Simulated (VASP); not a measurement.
Crystal: SrO.

```xyz
2
Lattice="0.0000 2.5650 2.5650 2.5650 0.0000 2.5650 2.5650 2.5650 0.0000" Properties=species:S:1:pos:R:3 pbc="T T T"
Sr    0.0000    0.0000    0.0000
O     2.5650    2.5650    2.5650
```

| Property | Result |
| --- | --- |
| Program | VASP 6.6.1 |
| Task | relaxation of cell and atoms |
| Functional | LDA |
| Potentials or basis | VASP PAW LDA potentials, release 64 (Sr_sv, O) |
| Cutoff | 600 eV |
| k mesh | 8 × 8 × 8 |
| Occupations | gaussian, width 0.02 eV |
| Spin | no spin polarisation |

At the start: pressure -3.1 GPa; volume 16.88 Å³/atom.

How do energy, volume and symmetry change on relaxing?

Over 3 steps the energy falls by 5.3 meV/atom and the volume is 16.34 Å³/atom (-3.1 %); space group Fm-3m (No. 225, to 0.1 Å) before and after.

Step by step:
| step | energy change (eV) | largest force (eV/Å) | pressure (GPa) | volume (Å³) |
| --- | --- | --- | --- | --- |
| 1 | 0.0000 | 0.0000 | -3.09 | 33.75 |
| 2 | -0.0080 | 0.0000 | 1.67 | 32.19 |
| 3 | -0.0106 | 0.0000 | 0.00 | 32.69 |

Final structure:
```
Sr O
1.0
     0.00000    2.53780    2.53780
     2.53780    0.00000    2.53780
     2.53780    2.53780    0.00000
Sr O
1 1
Direct
  0.00000 0.00000 0.00000
  0.50000 0.50000 0.50000
```

Cost: the LDA cell relaxation behind this (2 atoms in its input) took 29 s on one MPI rank of Intel Xeon 8481C. Launch command: `mpirun -np 1 vasp_std > vasp.out`. The host was shared with other jobs, which can slow a run.
